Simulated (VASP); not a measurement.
# ZrTi2B3 (P4/mmm) in VASP: a series of runs, part 2 of 2

VASP 6.6.1.

## 3. Single point, PBE

This run uses another cell than the first one, of 14.12 Å³/atom.

File INCAR:

```
SYSTEM = ZrTi2B3
PREC     = Accurate       ! precision mode
ENCUT    = 500            ! plane-wave cutoff, eV
EDIFF    = 1E-6           ! SCF threshold, eV
ISMEAR   = 0              ! smearing method
SIGMA    = 0.2            ! smearing width, eV
LREAL    = .False.        ! projectors in reciprocal space
LASPH    = .True.         ! aspherical terms in the spheres
NELM     = 120            ! most SCF steps
ALGO     = Normal         ! electronic algorithm
ISIF     = 2              ! what is computed and relaxed
LWAVE    = .False.        ! write WAVECAR
LCHARG   = .False.        ! write CHGCAR
GGA      = PE             ! functional
NBANDS   = 32             ! bands
GGA_COMPAT= .False.
```

File KPOINTS:

```
regular mesh
0
Gamma
  5 5 3
  0 0 0
```

File POSCAR:

```
ZrTi2B3
1.0
    3.1548976986      0.0000000000      0.0000000000
    0.0000000000      3.1548976986      0.0000000000
    0.0000000000      0.0000000000      8.5106299640
Zr Ti B
1 2 3
Direct
    0.5000000000      0.5000000000      0.0000000000
    0.0000000000      0.0000000000      0.2471037666
    0.0000000000      0.0000000000      0.7528962334
    0.0000000000      0.0000000000      0.5000000000
    0.0000000000      0.5000000000      0.5000000000
    0.5000000000      0.0000000000      0.5000000000
```

Potentials or basis: VASP PAW PBE potentials, release 64 (Zr_sv, Ti_sv, B).

Command:

```sh
$ cat potpaw_PBE.64/Zr_sv/POTCAR potpaw_PBE.64/Ti_sv/POTCAR potpaw_PBE.64/B/POTCAR > POTCAR
$ mpirun -np 1 vasp_std > vasp.out
```

OUTCAR:

```text
SYSTEM = ZrTi2B3
   PREC = Accurate
   ENCUT = 500
   EDIFF = 1E-6
   ISMEAR = 0
   LREAL = .False.
   LASPH = .True.
   NELM = 120
   ISIF = 2
   GGA = PE

 ion  position               nearest neighbor table
   1  0.500  0.500  0.000-   2 3.07   3 3.07   2 3.07   3 3.07   2 3.07   3 3.07   2 3.07   3 3.07

   2  0.000  0.000  0.247-   4 2.15   1 3.07   1 3.07   1 3.07   1 3.07
   3  0.000  0.000  0.753-   4 2.15   1 3.07   1 3.07   1 3.07   1 3.07
   4  0.000  0.000  0.500-   5 1.58   6 1.58   5 1.58   6 1.58   2 2.15   3 2.15
   5  0.000  0.500  0.500-   4 1.58   4 1.58
   6  0.500  0.000  0.500-   4 1.58   4 1.58

  LATTYP: Found a simple tetragonal cell.
 ALAT       =     3.1548976986
 C/A-ratio  =     2.6975930052

  Lattice vectors:

 A1 = (   3.1548976986,   0.0000000000,   0.0000000000)
 A2 = (   0.0000000000,   3.1548976986,   0.0000000000)
 A3 = (   0.0000000000,   0.0000000000,   8.5106299640)

Analysis of symmetry for initial positions (statically):
=====================================================================
 Subroutine PRICEL returns:
 Original cell was already a primitive cell.

 Routine SETGRP: Setting up the symmetry group for a
 simple tetragonal supercell.

 Subroutine GETGRP returns: Found 16 space group operations
 (whereof 16 operations were pure point group operations)
 out of a pool of 16 trial point group operations.

The static configuration has the point symmetry D_4h.

Analysis of symmetry for dynamics (positions and initial velocities):
=====================================================================
 Subroutine PRICEL returns:
 Original cell was already a primitive cell.

 Routine SETGRP: Setting up the symmetry group for a
 simple tetragonal supercell.

 Subroutine GETGRP returns: Found 16 space group operations
 (whereof 16 operations were pure point group operations)
 out of a pool of 16 trial point group operations.

The dynamic configuration has the point symmetry D_4h.

 Subroutine INISYM returns: Found 16 space group operations
 (whereof 16 operations are pure point group operations),
 and found     1 'primitive' translations

----------------------------------------------------------------------------------------

                                     Primitive cell

  volume of cell :      84.7095

  direct lattice vectors                    reciprocal lattice vectors
     3.154897699  0.000000000  0.000000000     0.316967489  0.000000000  0.000000000
     0.000000000  3.154897699  0.000000000     0.000000000  0.316967489  0.000000000
     0.000000000  0.000000000  8.510629964     0.000000000  0.000000000  0.117500115

  length of vectors
     3.154897699  3.154897699  8.510629964     0.316967489  0.316967489  0.117500115

  position of ions in fractional coordinates (direct lattice)
     0.500000000  0.500000000  0.000000000
     0.000000000  0.000000000  0.247103767
     0.000000000  0.000000000  0.752896233
     0.000000000  0.000000000  0.500000000
     0.000000000  0.500000000  0.500000000
     0.500000000  0.000000000  0.500000000

  ion indices of the primitive-cell ions
   primitive index   ion index
                 1           1
                 2           2
                 3           3
                 4           4
                 5           5
                 6           6

[... 35 lines left out ...]
  0.200000  0.000000  0.333333      8.000000
  0.400000  0.000000  0.333333      8.000000
  0.200000  0.200000  0.333333      8.000000
  0.400000  0.200000  0.333333     16.000000
  0.400000  0.400000  0.333333      8.000000
   k-points           NKPTS =     12   k-points in BZ     NKDIM =     12   number of bands    NBANDS=     32
   number of dos      NEDOS =    301   number of ions     NIONS =      6
   total plane-waves  NPLWV =  36864
   dimension x,y,z NGX =    24 NGY =   24 NGZ =   64
   dimension x,y,z NGXF=    48 NGYF=   48 NGZF=  128
   ions per type =               1   2   3
   NGX,Y,Z   is equivalent  to a cutoff of  12.65, 12.65, 12.50 a.u.
   NGXF,Y,Z  is equivalent  to a cutoff of  25.29, 25.29, 25.00 a.u.
 SYSTEM =  ZrTi2B3
   PREC   = accura    normal or accurate (medium, high low for compatibility)
   ISTART =      0    job   : 0-new  1-cont  2-samecut
   ICHARG =      2    charge: 1-file 2-atom 10-const
   ISPIN  =      1    spin polarized calculation?
   LNONCOLLINEAR =      F non collinear calculations
   LSORBIT =      F    spin-orbit coupling
   LASPH  =      T    aspherical Exc in radial PAW
   ENCUT  =  500.0 eV  36.75 Ry    6.06 a.u.   5.75  5.75 15.52*2*pi/ulx,y,z
   NELM   =    120;   NELMIN=  2; NELMDL= -5     # of ELM steps
   EDIFF  = 0.1E-05   stopping-criterion for ELM
   LREAL  =      F    real-space projection
   EDIFFG = 0.1E-04   stopping-criterion for IOM
   NSW    =      0    number of steps for IOM
   IBRION =     -1    ionic relax: 0-MD 1-quasi-New 2-CG
   NFREE  =      0    steps in history (QN), initial steepest desc. (CG)
   ISIF   =      2    stress and relaxation
   ISYM   =      2    0-nonsym 1-usesym 2-fastsym
   POTIM  = 0.5000    time-step for ionic-motion
   TEBEG  =    0.0;   TEEND  =   0.0 temperature during run
   PSTRESS=    0.0 pullay stress
   NELECT =      45.0000    total number of electrons
   NUPDOWN=      -1.0000    fix difference up-down
   EMIN   =  10.00;   EMAX   =-10.00  energy-range for DOS
   EFERMI =   0.00;   METHOD = LEGACY
   ISMEAR =     0;   SIGMA  =   0.20  broadening in eV -4-tet -1-fermi 0-gaus
   EFERMI_NEDOS =   21; number of points for ismear=-14 and -15
   IALGO  =     38    algorithm
   IMIX   =      4    mixing-type and parameters
     AMIX     =   0.40;   BMIX     =  1.00
     AMIX_MAG =   1.60;   BMIX_MAG =  1.00
  volume/ion in A,a.u.               =      14.12        95.27
  Fermi-wavevector in a.u.,A,eV,Ry     =   1.325872  2.505535 23.918177  1.757936
  Thomas-Fermi vector in A             =   2.455301
   LORBIT       =      0    0 simple, 1 ext, 2 COOP (PROOUT), +10 PAW based schemes
   GGA     = PE    functional components
   LHFCALC =     F    Hartree Fock is set to
   AEXX    =    0.0000 exact exchange contribution
   IVDW    =     0    specifies the selected vdW correction
   LEPSILON=     F    determine dielectric tensor
   LRPA    =     F    only Hartree local field effects (RPA)
 non-spin polarized calculation
 Gauss-broadening in eV      SIGMA  =   0.20
  energy-cutoff  :      500.00
  volume of cell :       84.71
 maximum number of plane-waves:      2164
 NGX is ok and might be reduce to    24

 number of electron      44.9999989 magnetization

 Free energy of the ion-electron system (eV)
  ---------------------------------------------------
  ext. energy  EPLUGINS =         0.00000000
  ---------------------------------------------------
  free energy    TOTEN  =       -42.01136437 eV

  energy without entropy =      -41.92453086  energy(sigma->0) =      -41.96794762

 E-fermi :   7.3483     XC(G=0): -11.1111

 val. band max:        7.2836516015   @ k =   0.4000   0.2000   0.0000
 cond. band min:       7.4682476551   @ k =   0.4000   0.0000   0.3333
 fundamental gap:      0.1845960536
 Fermi energy:         7.3482636108

 k-point     1 :       0.0000    0.0000    0.0000
  band No.  band energies     occupation
      1     -49.6046      2.00000
      2     -49.6043      2.00000
      3     -41.0583      2.00000
      4     -25.9033      2.00000
      5     -25.9029      2.00000
      6     -25.7574      2.00000
[... 409 lines left out ...]
     31      10.9865      0.00000
     32      11.1514      0.00000

------------------------ aborting loop because EDIFF is reached ----------------------------------------

  FORCE on cell =-STRESS in cart. coord.  units (eV):
  Direction    XX          YY          ZZ          XY          YZ          ZX
  --------------------------------------------------------------------------------------
  -------------------------------------------------------------------------------------
  Total       -0.1741485     -0.1741485      0.2928770      0.0000000      0.0000000      0.0000000
  in kB       -3.2938060     -3.2938060      5.5394116      0.0000000      0.0000000      0.0000000
  external PRESSURE =      -0.3494001 kB  Pullay stress =       0.0000000 kB

 VOLUME and BASIS-vectors are now :
 -----------------------------------------------------------------------------
  energy-cutoff  :      500.00
  volume of cell :       84.71
      direct lattice vectors                 reciprocal lattice vectors
     3.154897699  0.000000000  0.000000000     0.316967489  0.000000000  0.000000000
     0.000000000  3.154897699  0.000000000     0.000000000  0.316967489  0.000000000
     0.000000000  0.000000000  8.510629964     0.000000000  0.000000000  0.117500115

 POSITION                                       TOTAL-FORCE (eV/Angst)
 -----------------------------------------------------------------------------------
      1.57745      1.57745      0.00000         0.000000      0.000000      0.000000
      0.00000      0.00000      2.10301         0.000000     -0.000000     -0.012684
      0.00000      0.00000      6.40762        -0.000000     -0.000000      0.012684
      0.00000      0.00000      4.25531         0.000000      0.000000      0.000000
      0.00000      1.57745      4.25531         0.000000      0.000000      0.000000
      1.57745      0.00000      4.25531         0.000000      0.000000      0.000000
 -----------------------------------------------------------------------------------
    total drift:                                0.000000     -0.000000     -0.000000

  FREE ENERGIE OF THE ION-ELECTRON SYSTEM (eV)
  ---------------------------------------------------
  free  energy   TOTEN  =       -42.0113643744 eV

  energy  without entropy=      -41.9245308596  energy(sigma->0) =      -41.96794762
```

It took 23 s on 1 thread of Intel Xeon 8481C, shared host; peak memory 0.19 GiB.

Results:

| Property | Result |
| --- | --- |
| Free energy | -42.0114 eV |
| Pressure | 0.0 GPa |
| Largest force | 0.013 eV/Å |
| Band gap on the k mesh | zero (an odd number of electrons rules out a gap without spin polarisation) |

Forces in eV/Å, atoms in the order of the input:
```
Zr   0.000  0.000  0.000
Ti   0.000  0.000 -0.013
Ti   0.000  0.000  0.013
B    0.000  0.000  0.000
B    0.000  0.000  0.000
B    0.000  0.000  0.000
```

Caveat: the k points lie up to 0.40 Å⁻¹ apart, too coarse for converged energies and pressures of a metal; an odd number of electrons without spin polarisation forces a metal; a magnetic or distorted state may lie lower.

The gap in the log of VASP goes by the Fermi energy; the results here count the filled bands.